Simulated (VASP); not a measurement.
# BP (F-43m) in VASP: further runs

The runs below take BP through single point, with PBE.

Program: VASP 6.6.1. These are calculated values, not measurements. Logs are shortened: lines on timing, memory, paths and dates and some standing lists are left out, and cuts for length are marked.

## (1) The cell of the first run

It takes space group F-43m (No. 216, cubic). Conventional cell: a = 4.538 Å, b = 4.538 Å, c = 4.538 Å, α = 90.00°, β = 90.00°, γ = 90.00°. Within 2.6 Å of B (site symmetry -43m) lie 4 P at 1.97 Å. P (site symmetry -43m) has 4 B at 1.97 Å within 2.6 Å.

## (2) Single point, PBE

INCAR reads:

```
PREC     = Accurate       # precision mode
ENCUT    = 520            # plane-wave cutoff, eV
EDIFF    = 1E-6           # SCF threshold, eV
ISMEAR   = 0              # smearing method
SIGMA    = 0.05           # smearing width, eV
LREAL    = False          # projectors in reciprocal space
LASPH    = True           # aspherical terms in the spheres
NELM     = 80             # most SCF steps
ALGO     = Normal         # electronic algorithm
ISIF     = 2              # what is computed and relaxed
LWAVE    = False          # write WAVECAR
LCHARG   = False          # write CHGCAR
GGA      = PE             # functional
NBANDS   = 26             # bands
```

KPOINTS reads:

```
Automatic mesh
0
Gamma
  6 6 6
```

POSCAR reads:

```
BP
1.0
    4.5380000000      0.0000000000      0.0000000000
    0.0000000000     -4.5380000000      0.0000000000
    0.0000000000      0.0000000000     -4.5380000000
B P
4 4
Direct
    0.0000000000      0.5000000000      0.5000000000
    0.5000000000      0.0000000000      0.5000000000
    0.5000000000      0.5000000000      0.0000000000
    0.0000000000      0.0000000000      0.0000000000
    0.7500000000      0.7500000000      0.7500000000
    0.2500000000      0.2500000000      0.7500000000
    0.2500000000      0.7500000000      0.2500000000
    0.7500000000      0.2500000000      0.2500000000
```

Potentials or basis: VASP PAW PBE potentials, release 64 (B, P).

The run is started by

```sh
> cat potpaw_PBE.64/B/POTCAR potpaw_PBE.64/P/POTCAR > POTCAR
> mpirun -np 1 vasp_std > vasp.out
```

OUTCAR:

```text
PREC = Accurate
   ENCUT = 520
   EDIFF = 1E-6
   ISMEAR = 0
   LREAL = False
   LASPH = True
   NELM = 80
   ISIF = 2
   GGA = PE

 ion  position               nearest neighbor table
   1  0.000  0.500  0.500-   5 1.97   6 1.97   7 1.97   8 1.97
   2  0.500  0.000  0.500-   5 1.97   6 1.97   7 1.97   8 1.97
   3  0.500  0.500  0.000-   5 1.97   6 1.97   7 1.97   8 1.97
   4  0.000  0.000  0.000-   5 1.97   6 1.97   7 1.97   8 1.97
   5  0.750  0.750  0.750-   1 1.97   2 1.97   3 1.97   4 1.97
   6  0.250  0.250  0.750-   1 1.97   2 1.97   3 1.97   4 1.97
   7  0.250  0.750  0.250-   1 1.97   2 1.97   3 1.97   4 1.97
   8  0.750  0.250  0.250-   1 1.97   2 1.97   3 1.97   4 1.97

  LATTYP: Found a simple cubic cell.
 ALAT       =     4.5380000000

  Lattice vectors:

 A1 = (   4.5380000000,   0.0000000000,   0.0000000000)
 A2 = (   0.0000000000,  -4.5380000000,   0.0000000000)
 A3 = (   0.0000000000,   0.0000000000,  -4.5380000000)

Analysis of symmetry for initial positions (statically):
=====================================================================
 Subroutine PRICEL returns following result:

  LATTYP: Found a face centered cubic cell.
 ALAT       =     4.5380000000

  Lattice vectors:

 A1 = (   2.2690000000,   2.2690000000,   0.0000000000)
 A2 = (   2.2690000000,   0.0000000000,  -2.2690000000)
 A3 = (   0.0000000000,   2.2690000000,  -2.2690000000)

   4 primitive cells build up your supercell.

 Routine SETGRP: Setting up the symmetry group for a
 simple cubic supercell.

 Subroutine GETGRP returns: Found 24 space group operations
 (whereof 24 operations were pure point group operations)
 out of a pool of 48 trial point group operations.

The static configuration has the point symmetry T_d .

Analysis of symmetry for dynamics (positions and initial velocities):
=====================================================================
 Subroutine PRICEL returns following result:

  LATTYP: Found a face centered cubic cell.
 ALAT       =     4.5380000000

  Lattice vectors:

[... 105 lines left out ...]
   LASPH  =      T    aspherical Exc in radial PAW
   ENCUT  =  520.0 eV  38.22 Ry    6.18 a.u.   8.44  8.44  8.44*2*pi/ulx,y,z
   NELM   =     80;   NELMIN=  2; NELMDL= -5     # of ELM steps
   EDIFF  = 0.1E-05   stopping-criterion for ELM
   LREAL  =      F    real-space projection
   EDIFFG = 0.1E-04   stopping-criterion for IOM
   NSW    =      0    number of steps for IOM
   IBRION =     -1    ionic relax: 0-MD 1-quasi-New 2-CG
   NFREE  =      0    steps in history (QN), initial steepest desc. (CG)
   ISIF   =      2    stress and relaxation
   ISYM   =      2    0-nonsym 1-usesym 2-fastsym
   POTIM  = 0.5000    time-step for ionic-motion
   TEBEG  =    0.0;   TEEND  =   0.0 temperature during run
   PSTRESS=    0.0 pullay stress
   NELECT =      32.0000    total number of electrons
   NUPDOWN=      -1.0000    fix difference up-down
   EMIN   =  10.00;   EMAX   =-10.00  energy-range for DOS
   EFERMI =   0.00;   METHOD = LEGACY
   ISMEAR =     0;   SIGMA  =   0.05  broadening in eV -4-tet -1-fermi 0-gaus
   EFERMI_NEDOS =   21; number of points for ismear=-14 and -15
   IALGO  =     38    algorithm
   IMIX   =      4    mixing-type and parameters
     AMIX     =   0.40;   BMIX     =  1.00
     AMIX_MAG =   1.60;   BMIX_MAG =  1.00
  volume/ion in A,a.u.               =      11.68        78.83
  Fermi-wavevector in a.u.,A,eV,Ry     =   1.145320  2.164342 17.847562  1.311759
  Thomas-Fermi vector in A             =   2.282009
   LORBIT       =      0    0 simple, 1 ext, 2 COOP (PROOUT), +10 PAW based schemes
   GGA     = PE    functional components
   LHFCALC =     F    Hartree Fock is set to
   AEXX    =    0.0000 exact exchange contribution
   IVDW    =     0    specifies the selected vdW correction
   LEPSILON=     F    determine dielectric tensor
   LRPA    =     F    only Hartree local field effects (RPA)
 non-spin polarized calculation
 Gauss-broadening in eV      SIGMA  =   0.05
  energy-cutoff  :      520.00
  volume of cell :       93.45
 maximum number of plane-waves:      2536
 NGX is ok and might be reduce to    36
   NGX = 17   NGY = 17   NGZ = 17

 number of electron      31.9999993 magnetization

 Free energy of the ion-electron system (eV)
  ---------------------------------------------------
  ext. energy  EPLUGINS =         0.00000000
  ---------------------------------------------------
  free energy    TOTEN  =       -51.72274506 eV

  energy without entropy =      -51.72274506  energy(sigma->0) =      -51.72274506

 E-fermi :   7.6649     XC(G=0): -10.9073

 val. band max:        7.4326678701   @ k =   0.0000   0.0000   0.0000
 cond. band min:       8.6678830517   @ k =   0.1667   0.0000   0.0000
 fundamental gap:      1.2352151816
 Fermi energy:         7.6648771713

 k-point     1 :       0.0000    0.0000    0.0000
  band No.  band energies     occupation
      1      -8.0277      2.00000
      2      -3.1734      2.00000
      3      -3.1734      2.00000
      4      -3.1734      2.00000
      5      -1.1502      2.00000
      6      -1.1502      2.00000
[... 569 lines left out ...]
     25      12.1463      0.00000
     26      12.1463      0.00000

------------------------ aborting loop because EDIFF is reached ----------------------------------------

  FORCE on cell =-STRESS in cart. coord.  units (eV):
  Direction    XX          YY          ZZ          XY          YZ          ZX
  --------------------------------------------------------------------------------------
  -------------------------------------------------------------------------------------
  Total        0.5229143      0.5229143      0.5229143     -0.0000000      0.0000000     -0.0000000
  in kB        8.9649455      8.9649455      8.9649455     -0.0000000      0.0000000     -0.0000000
  external PRESSURE =       8.9649455 kB  Pullay stress =       0.0000000 kB

 VOLUME and BASIS-vectors are now :
 -----------------------------------------------------------------------------
  energy-cutoff  :      520.00
  volume of cell :       93.45
      direct lattice vectors                 reciprocal lattice vectors
     4.538000000  0.000000000  0.000000000     0.220361393  0.000000000  0.000000000
     0.000000000 -4.538000000  0.000000000     0.000000000 -0.220361393  0.000000000
     0.000000000  0.000000000 -4.538000000     0.000000000  0.000000000 -0.220361393

 POSITION                                       TOTAL-FORCE (eV/Angst)
 -----------------------------------------------------------------------------------
      0.00000     -2.26900     -2.26900         0.000000     -0.000000     -0.000000
      2.26900      0.00000     -2.26900         0.000000     -0.000000     -0.000000
      2.26900     -2.26900      0.00000        -0.000000     -0.000000      0.000000
      0.00000      0.00000      0.00000         0.000000      0.000000      0.000000
      3.40350     -3.40350     -3.40350        -0.000000     -0.000000     -0.000000
      1.13450     -1.13450     -3.40350         0.000000      0.000000     -0.000000
      1.13450     -3.40350     -1.13450        -0.000000      0.000000     -0.000000
      3.40350     -1.13450     -1.13450        -0.000000      0.000000      0.000000
 -----------------------------------------------------------------------------------
    total drift:                               -0.000000      0.000000     -0.000000

  FREE ENERGIE OF THE ION-ELECTRON SYSTEM (eV)
  ---------------------------------------------------
  free  energy   TOTEN  =       -51.7227450609 eV

  energy  without entropy=      -51.7227450609  energy(sigma->0) =      -51.72274506
```

Wall time 37 s (1 thread of Intel Xeon 6975P-C, shared host); peak memory 0.21 GiB.

What came out:

```
Free energy            : -51.7227 eV
Pressure               : 0.9 GPa
Band gap on the k mesh : 1.24 eV
```

A k mesh can miss the band edges. PBE gaps usually lie below the measured ones, often by a third to a half.

## (3) Single point, PBE

INCAR reads:

```
SYSTEM = BP
PREC = Accurate ; ENCUT = 520
EDIFF = 1E-7 ; ISMEAR = 0
SIGMA = 0.05 ; LREAL = .False.
LASPH = .True. ; NELM = 100
ALGO = Normal ; ISIF = 2
LWAVE = .False. ; LCHARG = .False.
GGA = PE ; NBANDS = 36
```

KPOINTS reads:

```
regular mesh
0
Gamma
  10 10 2
  0 0 0
```

POSCAR reads:

```
BP
1.0
    2.2690000000     -2.2690000000      0.0000000000
    2.2690000000      0.0000000000     -2.2690000000
    9.0760000000      9.0760000000      9.0760000000
B P
6 6
Direct
    0.6666666667      0.6666666667      0.1666666667
    0.0000000000      0.0000000000      0.0000000000
    0.3333333333      0.3333333333      0.3333333333
    0.6666666667      0.6666666667      0.6666666667
    0.0000000000      0.0000000000      0.5000000000
    0.3333333333      0.3333333333      0.8333333333
    0.6666666667      0.6666666667      0.5416666667
    1.0000000000      1.0000000000      0.3750000000
    0.3333333333      0.3333333333      0.7083333333
    0.6666666667      0.6666666667      0.0416666667
    0.0000000000      0.0000000000      0.8750000000
    0.3333333333      0.3333333333      0.2083333333
```

Potentials or basis: VASP PAW PBE potentials, release 64 (B, P).

The run is started by

```sh
> cat potpaw_PBE.64/B/POTCAR potpaw_PBE.64/P/POTCAR > POTCAR
> mpirun -np 1 vasp_std > vasp.out
```

OUTCAR:

```text
SYSTEM = BP
   PREC = Accurate
   ENCUT = 520
   EDIFF = 1E-7
   ISMEAR = 0
   LREAL = .False.
   LASPH = .True.
   NELM = 100
   ISIF = 2
   GGA = PE

 ion  position               nearest neighbor table
   1  0.667  0.667  0.167-  12 1.97  12 1.97  10 1.97  12 1.97
   2  0.000  0.000  0.000-  11 1.97  10 1.97  10 1.97  10 1.97
   3  0.333  0.333  0.333-  12 1.97   8 1.97   8 1.97   8 1.97
   4  0.667  0.667  0.667-   9 1.97   9 1.97   7 1.97   9 1.97
   5  0.000  0.000  0.500-   8 1.97   7 1.97   7 1.97   7 1.97
   6  0.333  0.333  0.833-   9 1.97  11 1.97  11 1.97  11 1.97
   7  0.667  0.667  0.542-   4 1.97   5 1.97   5 1.97   5 1.97
   8  0.000  0.000  0.375-   5 1.97   3 1.97   3 1.97   3 1.97
   9  0.333  0.333  0.708-   4 1.97   4 1.97   4 1.97   6 1.97
  10  0.667  0.667  0.042-   1 1.97   2 1.97   2 1.97   2 1.97
  11  0.000  0.000  0.875-   2 1.97   6 1.97   6 1.97   6 1.97
  12  0.333  0.333  0.208-   1 1.97   1 1.97   1 1.97   3 1.97

  LATTYP: Found a hexagonal cell.
 ALAT       =     3.2088505730
 C/A-ratio  =     4.8989794856

  Lattice vectors:
[... 213 lines left out ...]
      6      -4.7041      2.00000
[... 925 lines left out ...]
     35      12.8943      0.00000
     36      13.3599      0.00000

 [... further k-points ...]

------------------------ aborting loop because EDIFF is reached ----------------------------------------

  FORCE on cell =-STRESS in cart. coord.  units (eV):
  Direction    XX          YY          ZZ          XY          YZ          ZX
  --------------------------------------------------------------------------------------
  -------------------------------------------------------------------------------------
  Total        0.7833578      0.7833578      0.7833578     -0.0036295     -0.0036295     -0.0036295
  in kB        8.9533590      8.9533590      8.9533590     -0.0414830     -0.0414830     -0.0414830
  external PRESSURE =       8.9533590 kB  Pullay stress =       0.0000000 kB

 VOLUME and BASIS-vectors are now :
 -----------------------------------------------------------------------------
  energy-cutoff  :      520.00
  volume of cell :      140.18
      direct lattice vectors                 reciprocal lattice vectors
     2.269000000 -2.269000000  0.000000000     0.146907595 -0.293815190  0.146907595
     2.269000000  0.000000000 -2.269000000     0.146907595  0.146907595 -0.293815190
     9.076000000  9.076000000  9.076000000     0.036726899  0.036726899  0.036726899

 POSITION                                       TOTAL-FORCE (eV/Angst)
 -----------------------------------------------------------------------------------
      4.53800      0.00000      0.00000         0.000104      0.000104      0.000104
      0.00000      0.00000      0.00000         0.000104      0.000104      0.000104
      4.53800      2.26900      2.26900         0.000104      0.000104      0.000104
      9.07600      4.53800      4.53800         0.000104      0.000104      0.000104
      4.53800      4.53800      4.53800         0.000104      0.000104      0.000104
      9.07600      6.80700      6.80700         0.000104      0.000104      0.000104
      7.94150      3.40350      3.40350        -0.000104     -0.000104     -0.000104
      3.40350      3.40350      3.40350        -0.000104     -0.000104     -0.000104
      7.94150      5.67250      5.67250        -0.000104     -0.000104     -0.000104
      3.40350     -1.13450     -1.13450        -0.000104     -0.000104     -0.000104
      7.94150      7.94150      7.94150        -0.000104     -0.000104     -0.000104
      3.40350      1.13450      1.13450        -0.000104     -0.000104     -0.000104
 -----------------------------------------------------------------------------------
    total drift:                                0.000044      0.000044      0.000044

  FREE ENERGIE OF THE ION-ELECTRON SYSTEM (eV)
  ---------------------------------------------------
  free  energy   TOTEN  =       -77.5839243918 eV

  energy  without entropy=      -77.5839243918  energy(sigma->0) =      -77.58392439
```

Run time: 2.1 min. Hardware: 1 thread of Intel Xeon 6975P-C, shared host; peak memory 0.3 GiB.

What came out:

```yaml
Free_energy: -77.5839 eV
Pressure: 0.9 GPa
Band_gap_on_the_k_mesh: 1.26 eV
```

A k mesh can miss the band edges.
